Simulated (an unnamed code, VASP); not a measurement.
# NaCl in VASP and in the unnamed code

INCAR

```
  ALGO = Normal
  EDIFF = 1E-6
  ENCUT = 500
  GGA = PE
  GGA_COMPAT = False
  ISIF = 2
  ISMEAR = 0
  LASPH = True
  LCHARG = False
  LREAL = False
  LWAVE = False
  NBANDS = 14
  NELM = 120
  PREC = Accurate
  SIGMA = 0.1
```

The input KPOINTS:

```
k-points
0
Gamma
  6 6 6
```

File POSCAR:

```
NaCl
1.0
    3.5372030117      0.0000000000      0.0000000000
    0.0000000000      3.5372030117      0.0000000000
    0.0000000000      0.0000000000      3.5372030117
Na Cl
1 1
Direct
    0.0000000000      0.0000000000      0.0000000000
    0.5000000000      0.5000000000      0.5000000000
```

Input for the unnamed code:

```yaml
crystal:
  lattice:
    - [3.5372030117, 0.0, 0.0]
    - [0.0, 3.5372030117, 0.0]
    - [0.0, 0.0, 3.5372030117]
  atoms:
    - { symbol: Na, position: [0.0, 0.0, 0.0] }
    - { symbol: Cl, position: [0.5, 0.5, 0.5] }
basis:
  ecutwfc: 420
kpoints:
  mp_grid: { grid: [6, 6, 6] }
hamiltonian:
  xc: pbe
scf:
  occupations: { method: gaussian, width: 0.1 }
output:
  forces: true
  stress: true
  eigenvalues: true
```

Alike in both runs: task single point; functional PBE; k mesh 6 × 6 × 6; occupations gaussian, width 0.1 eV; no spin polarisation.

|  | VASP | unnamed code |
| --- | --- | --- |
| version | VASP 6.6.1 | unnamed code |
| potentials or method | VASP PAW PBE potentials, release 64 (Na_pv, Cl) | scalar-relativistic, plane waves, PAW |
| plane-wave cutoff (eV) | 500 | 420 |
| valence electrons in the cell | 14 | 16 |

|  | VASP | unnamed code | unnamed code less VASP |
| --- | --- | --- | --- |
| gap on the k mesh at the Fermi level (eV) | 3.88 | 3.88 | 0.000 |
| least direct gap on the mesh (eV) | 4.35 | 4.35 | 0.000 |
| pressure (GPa) | -0.7 | -0.6 | +0.07 |

VASP's potentials hold 14 valence electrons a cell and the unnamed code's 16, so a difference there can come from the potentials and not from the codes.

How long it took:

- unnamed code: 2.3 s of wall time on 1 thread (processor not recorded), started by `dft run input.yaml --threads 1 --pin off --max-ram 1331MiB --backend cpu --events-out ev --progress --plain --runs-dir out`.

Each run was timed once on a shared host, so it is rough. A time includes anything else that the run computed. The unnamed code was a development build. These times show the scale of the cost.
